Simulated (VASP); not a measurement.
Input of a VASP 6.6.1 run:

Contents of INCAR:

```
PREC = Accurate
ENCUT = 520
EDIFF = 1E-6
ISMEAR = 0
SIGMA = 0.05
LREAL = False
LASPH = True
NELM = 120
ALGO = Normal
ISIF = 2
LWAVE = False
LCHARG = True
LDIPOL = True
IDIPOL = 3
DIPOL = 0.5 0.5 0.310
GGA = PE
IVDW = 12
LELF = True
LVHAR = True
LVACPOTAV = True
NBANDS = 17
GGA_COMPAT = False
NELMDL = -8
```

KPOINTS

```
regular mesh
0
Gamma
  9 9 1
```

POSCAR

```
MgN2O
1.0
    3.2945171183      0.0000000000      0.0000000000
   -1.6472585592      2.8531355176      0.0000000000
    0.0000000000      0.0000000000     18.8000000000
Mg O N
1 1 2
Direct
    0.3333333333      0.6666666667      0.2127659574
    0.6666666667      0.3333333333      0.2127659574
    1.0000000000      1.0000000000      0.3776595745
    1.0000000000      1.0000000000      0.4361702128
```

Potentials or basis: VASP PAW PBE potentials, release 64 (Mg, O, N).

Launch:

```bash
$ cat potpaw_PBE.64/Mg/POTCAR potpaw_PBE.64/O/POTCAR potpaw_PBE.64/N/POTCAR > POTCAR
$ mpirun -np 1 vasp_std > vasp.out
```

Q: Estimate the dispersion energy per atom.

A: -0.085 eV.

Q: Predict the band gap on the k mesh.

A: 2.28 eV (least direct gap 2.38 eV).

Forces on the atoms (eV/Å):
```
Mg   0.000  0.000  0.021
O    0.000  0.000 -0.008
N    0.000  0.000 -2.123
N    0.000  0.000  2.110
```

Caveat: the standard files for N, O and F lose accuracy on very short bonds.

Cost: the PBE+D3(BJ) single point behind this (4 atoms in its input) took 56 s of wall time on one MPI rank of Intel Xeon 8481C. The host was shared with other jobs.
